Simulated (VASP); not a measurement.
# ZnS (F-43m) in VASP: a series of runs, part 2 of 2

VASP 6.6.1. The steps go on from the part before.

## 4. Dielectric tensor, LDA

Input file INCAR:

```
  ALGO = Normal
  EDIFF = 1E-8
  ENCUT = 520
  ISIF = 2
  ISMEAR = 0
  LASPH = True
  LCHARG = False
  LEPSILON = True
  LREAL = False
  LWAVE = False
  NELM = 80
  PREC = Accurate
  SIGMA = 0.01
```

Input file KPOINTS:

```
k-points
0
Gamma
  9 9 9
```

Input file POSCAR:

```
ZnS
1.0
    0.0000000000      2.7020000000      2.7020000000
    2.7020000000      0.0000000000      2.7020000000
    2.7020000000      2.7020000000      0.0000000000
Zn S
1 1
Direct
    0.7500000000      0.7500000000      0.7500000000
    0.0000000000      0.0000000000      0.0000000000
```

Potentials or basis: VASP PAW LDA potentials, release 64 (Zn, S).

The run is started by

```
cat potpaw_LDA.64/Zn/POTCAR potpaw_LDA.64/S/POTCAR > POTCAR
mpirun -np 1 vasp_std > vasp.out
```

OUTCAR:

```text
EDIFF = 1E-8
   ENCUT = 520
   ISIF = 2
   ISMEAR = 0
   LASPH = True
   LEPSILON = True
   LREAL = False
   NELM = 80
   PREC = Accurate

 ion  position               nearest neighbor table
   1  0.750  0.750  0.750-   2 2.34   2 2.34   2 2.34   2 2.34
   2  0.000  0.000  0.000-   1 2.34   1 2.34   1 2.34   1 2.34

  LATTYP: Found a face centered cubic cell.
 ALAT       =     5.4040000000

  Lattice vectors:

 A1 = (   0.0000000000,   2.7020000000,   2.7020000000)
 A2 = (   2.7020000000,   0.0000000000,   2.7020000000)
 A3 = (   2.7020000000,   2.7020000000,   0.0000000000)

Analysis of symmetry for initial positions (statically):
=====================================================================
 Subroutine PRICEL returns:
 Original cell was already a primitive cell.

 Routine SETGRP: Setting up the symmetry group for a
 face centered cubic supercell.

 Subroutine GETGRP returns: Found 24 space group operations
 (whereof 24 operations were pure point group operations)
 out of a pool of 48 trial point group operations.

The static configuration has the point symmetry T_d .

Analysis of symmetry for dynamics (positions and initial velocities):
=====================================================================
 Subroutine PRICEL returns:
 Original cell was already a primitive cell.

 Routine SETGRP: Setting up the symmetry group for a
 face centered cubic supercell.

 Subroutine GETGRP returns: Found 24 space group operations
 (whereof 24 operations were pure point group operations)
 out of a pool of 48 trial point group operations.

The dynamic configuration has the point symmetry T_d .

 Subroutine INISYM returns: Found 24 space group operations
 (whereof 24 operations are pure point group operations),
 and found     1 'primitive' translations

----------------------------------------------------------------------------------------

                                     Primitive cell

  volume of cell :      39.4535

  direct lattice vectors                    reciprocal lattice vectors
     0.000000000  2.702000000  2.702000000    -0.185048113  0.185048113  0.185048113
     2.702000000  0.000000000  2.702000000     0.185048113 -0.185048113  0.185048113
     2.702000000  2.702000000  0.000000000     0.185048113  0.185048113 -0.185048113

  length of vectors
     3.821205046  3.821205046  3.821205046     0.320512733  0.320512733  0.320512733

  position of ions in fractional coordinates (direct lattice)
     0.750000000  0.750000000  0.750000000
     0.000000000  0.000000000  0.000000000

  ion indices of the primitive-cell ions
   primitive index   ion index
                 1           1
                 2           2

[... 493 lines left out ...]
      4      -4.2505      2.00000
      5      -4.0176      2.00000
      6      -3.9272      2.00000
      7      -2.5744      2.00000
      8      -0.2661      2.00000
      9      -0.2661      2.00000
     10       5.1768      0.00000
     11       5.8847      0.00000
     12      12.3958      0.00000
     13      13.2952      0.00000

 [... further k-points ...]

  FORCE on cell =-STRESS in cart. coord.  units (eV):
  Direction    XX          YY          ZZ          XY          YZ          ZX
  --------------------------------------------------------------------------------------
  -------------------------------------------------------------------------------------
  Total       -1.0721359     -1.0721359     -1.0721359      0.0000000      0.0000000     -0.0000000
  in kB      -43.5385924    -43.5385924    -43.5385924      0.0000000      0.0000000     -0.0000000
  external PRESSURE =     -43.5385924 kB  Pullay stress =       0.0000000 kB

 VOLUME and BASIS-vectors are now :
 -----------------------------------------------------------------------------
  energy-cutoff  :      520.00
  volume of cell :       39.45
      direct lattice vectors                 reciprocal lattice vectors
     0.000000000  2.702000000  2.702000000    -0.185048113  0.185048113  0.185048113
     2.702000000  0.000000000  2.702000000     0.185048113 -0.185048113  0.185048113
     2.702000000  2.702000000  0.000000000     0.185048113  0.185048113 -0.185048113

 POSITION                                       TOTAL-FORCE (eV/Angst)
 -----------------------------------------------------------------------------------
      4.05300      4.05300      4.05300         0.000000      0.000000      0.000000
      0.00000      0.00000      0.00000        -0.000000     -0.000000     -0.000000
 -----------------------------------------------------------------------------------
    total drift:                                0.000000      0.000000      0.000000

  FREE ENERGIE OF THE ION-ELECTRON SYSTEM (eV)
  ---------------------------------------------------
  free  energy   TOTEN  =        -8.1769916102 eV

  energy  without entropy=       -8.1769916102  energy(sigma->0) =       -8.17699161

 HEAD OF MICROSCOPIC STATIC DIELECTRIC TENSOR (INDEPENDENT PARTICLE, excluding Hartree and local field effects)
 ------------------------------------------------------
           6.729894     0.000000     0.000000
           0.000000     6.729894     0.000000
          -0.000000    -0.000000     6.729894
 ------------------------------------------------------

 Free energy of the ion-electron system (eV)
  ---------------------------------------------------
  ---------------------------------------------------
  free energy    TOTEN  =        -0.60199660 eV

  energy without entropy =       -0.60199660

------------------------ aborting loop because EDIFF is reached ----------------------------------------

--------------------------------------- Ionic step        2  -------------------------------------------

------------------------ aborting loop because EDIFF is reached ----------------------------------------

--------------------------------------- Ionic step        3  -------------------------------------------

 Free energy of the ion-electron system (eV)
  ---------------------------------------------------
  ---------------------------------------------------
  free energy    TOTEN  =        -0.60199650 eV

  energy without entropy =       -0.60199650

------------------------ aborting loop because EDIFF is reached ----------------------------------------

 PIEZOELECTRIC TENSOR FIELD DIRECTION 3  (e Angst)
 -----------------------------------------------------------------------------
    -0.00081 -1.67081  0.00000           ( -0.00000  0.01967  0.00000)
    -1.67081 -0.00081  0.00000           (  0.01967 -0.00000  0.00000)
     0.00000  0.00000 -0.00004           (  0.00000  0.00000 -0.00000)

 PIEZOELECTRIC TENSOR FIELD DIRECTION 3  (C/m^2)
 -----------------------------------------------------------------------------
    -0.00033 -0.67850  0.00000
    -0.67850 -0.00033  0.00000
     0.00000  0.00000 -0.00002

 MACROSCOPIC STATIC DIELECTRIC TENSOR (including local field effects in DFT)
 ------------------------------------------------------
           6.238841     0.000000     0.000000
           0.000000     6.238841     0.000000
          -0.000000    -0.000000     6.238841
 ------------------------------------------------------

 PIEZOELECTRIC TENSOR (including local field effects)  for field in x, y, z        (e  Angst)
          XX          YY          ZZ          XY          YZ          ZX
  --------------------------------------------------------------------------------
  x    -0.00000    -0.00000    -0.00000     0.00000    -1.68606     0.00000
  y     0.00000    -0.00000    -0.00000     0.00000     0.00000    -1.68606
  z    -0.00000    -0.00000    -0.00000    -1.68606     0.00000     0.00000

 PIEZOELECTRIC TENSOR (including local field effects)  for field in x, y, z        (C/m^2)
          XX          YY          ZZ          XY          YZ          ZX
  --------------------------------------------------------------------------------
  x    -0.00000    -0.00000    -0.00000     0.00000    -0.68470     0.00000
  y     0.00000    -0.00000    -0.00000     0.00000     0.00000    -0.68470
  z    -0.00000    -0.00000    -0.00000    -0.68470     0.00000     0.00000

 BORN EFFECTIVE CHARGES (including local field effects) (in |e|, cummulative output)
 ---------------------------------------------------------------------------------
 ion    1
    1     1.99703     0.00000     0.00000
    2     0.00000     1.99703     0.00000
    3     0.00000     0.00000     1.99703
 ion    2
    1    -1.99703     0.00000     0.00000
    2     0.00000    -1.99703     0.00000
    3     0.00000     0.00000    -1.99703
```

OSZICAR:

```text
N       E                     dE             d eps       ncg     rms          rms(c)
DAV:   1     0.831486268963E+02    0.83149E+02   -0.87933E+03   910   0.163E+03
[... 13 lines left out ...]
RMM:   7    -0.601952456353E+00   -0.18003E-03   -0.75477E-05  5763   0.356E-02    0.241E-03
RMM:   8    -0.601994593392E+00   -0.42137E-04    0.74320E-06  5970   0.757E-03    0.127E-03
RMM:   9    -0.601992375374E+00    0.22180E-05    0.84714E-07  5976   0.258E-03    0.533E-04
RMM:  10    -0.601995858046E+00   -0.34827E-05   -0.15389E-07  5650   0.820E-04    0.168E-04
RMM:  11    -0.601996926154E+00   -0.10681E-05   -0.47398E-07  3967   0.292E-04    0.600E-05
RMM:  12    -0.601996433848E+00    0.49231E-06    0.22920E-07  4051   0.164E-04    0.113E-05
RMM:  13    -0.601996496993E+00   -0.63145E-07    0.40299E-07  2306   0.787E-05    0.891E-06
```

stdout:

```text
POSCAR found type information on POSCAR ZnS
 POSCAR found :  2 types and       2 ions
 scaLAPACK will be used
 LDA part: xc-table for (Slater(with rela. corr.)+CA(PZ))
 , standard interpolation
 POSCAR, INCAR and KPOINTS ok, starting setup
 FFT: planning ... GRIDC
 FFT: planning ... GRID_SOFT
 FFT: planning ... GRID
 WAVECAR not read
 entering main loop
 Linear response reoptimize wavefunctions to high precision
 Linear response G [H, r] |phi>, progress :
  Direction:   1
 Linear response G [H, r] |phi>, progress :
  Direction:   2
 Linear response G [H, r] |phi>, progress :
  Direction:   3
 Linear response to external field (no local field effect), progress :
  Direction:   1
 dielectric tensor                  component  1 :     7.632     2.991     0.749
 Linear response to external field (no local field effect), progress :
  Direction:   2
 dielectric tensor                  component  2 :     2.992     7.971    -1.052
 Linear response to external field (no local field effect), progress :
  Direction:   3
 dielectric tensor                  component  3 :     0.746    -1.051     4.587
 Linear response to external field, progress :
  Direction:   1
 dielectric tensor                  component  1 :     6.239     1.210     0.679
 Linear response to external field, progress :
  Direction:   2
 dielectric tensor                  component  2 :     1.133     6.239     0.519
 Linear response to external field, progress :
  Direction:   3
 dielectric tensor                  component  3 :     0.900     0.990     6.239
 Born effective charges drift removed
```

Wall time 2.8 min (1 thread of Intel Xeon Platinum 8559C (Emerald Rapids), shared host); peak memory 0.28 GiB.

What came out:

```
Band gap on the k mesh                  : 1.89 eV
Electronic dielectric tensor (diagonal) : 6.24
Born charges (mean of the diagonal)     : Zn +2.00; S -2.00 e
```

Electronic dielectric tensor:
```
6.24 0.00 0.00
0.00 6.24 0.00
0.00 0.00 6.24
```

Born effective charge tensors (e):
atom 1, Zn
```
2.00 0.00 0.00
0.00 2.00 0.00
0.00 0.00 2.00
```
atom 2, S
```
-2.00  0.00  0.00
 0.00 -2.00  0.00
 0.00  0.00 -2.00
```

LDA gaps usually lie below the measured ones, often by a third to a half.

## 5. Elastic constants, PBEsol

Input file INCAR:

```
  PREC = Accurate
  ENCUT = 600
  EDIFF = 1E-8
  ISMEAR = 0
  SIGMA = 0.01
  LREAL = F
  LASPH = T
  NELM = 80
  ALGO = Normal
  ISIF = 3
  LWAVE = F
  LCHARG = T
  GGA = PS
  NBANDS = 16
  IBRION = 6
  NFREE = 2
  POTIM = 0.015
  NSW = 1
```

Input file KPOINTS:

```
regular mesh
0
Gamma
  7 7 7
```

POSCAR is that of step 4.

Potentials or basis: VASP PAW PBE potentials, release 64 (Zn, S).

The run is started by

```
cat potpaw_PBE.64/Zn/POTCAR potpaw_PBE.64/S/POTCAR > POTCAR
mpirun -np 1 vasp_std > vasp.out
```

It took 4.6 min on 1 thread of Intel Xeon Platinum 8559C (Emerald Rapids), shared host; peak memory 0.28 GiB.

It converged, with:

```yaml
Elastic_constants_C11_C12_C44: 99, 56, 48 GPa
Voigt_bulk_modulus: 71 GPa
Highest_phonon_frequency_at_Γ_LO-TO_splitting_left_out: 267 cm⁻¹
```

Phonon frequencies in cm⁻¹ (negative: imaginary):
| q point | frequencies |
| --- | --- |
| (0.000, 0.000, 0.000) | 0 0 0 267 267 267 |

Elastic tensor in Voigt notation (GPa, in the Cartesian axes of the cell as first typed):
```
99 56 56  0  0  0
56 99 56  0  0  0
56 56 99  0  0  0
 0  0  0 48  0  0
 0  0  0  0 48  0
 0  0  0  0  0 48
```

Clamped-ion elastic tensor (GPa):
```
99 56 56  0  0  0
56 99 56  0  0  0
56 56 99  0  0  0
 0  0  0 67  0  0
 0  0  0  0 67  0
 0  0  0  0  0 67
```

Pressure term: the cell is under a tension of 1.8 GPa (a pressure of −1.8 GPa), the mean of the first three numbers on the first "in kB" line of OUTCAR. That line isn't among those quoted here. By the convention of its IBRION = 6 tables, VASP leaves the pressure out of the nine constants of the upper-left block (C11, C12, …, C33). The slopes of stress against strain, which give the moduli and decide stability, include it. So 1.8 GPa was taken from those nine, and the others, such as C44, are unchanged. That makes C11 99 GPa in place of 101, and the Voigt bulk modulus 71 GPa in place of 73.

Caveat: the cell is under stress, which shifts elastic constants; the PAW data sets were made with another functional, which shifts forces and pressure a little.

## 6. Overview

```csv
task,level,potentials or basis,k mesh,cutoff (eV),ions in elastic constants,gap on the mesh (eV)
dielectric tensor,PBE,"VASP PAW PBE potentials, release 64 (Zn, S)",9 × 9 × 9,520,-,2.11
elastic constants,PBEsol,"VASP PAW PBE potentials, release 64 (Zn, S)",7 × 7 × 7,600,relaxed,-
dielectric tensor,LDA,"VASP PAW LDA potentials, release 64 (Zn, S)",9 × 9 × 9,520,-,1.89
```

Alike in all rows: no spin polarisation; cell as given; smearing gaussian 0.01 eV.

Caveats: the cell is under stress, which shifts elastic constants (at least some runs); the PAW data sets were made with another functional, which shifts forces and pressure a little (at least some runs).

Total energies depend on the potentials used, so only differences within one code and one set of settings carry meaning.
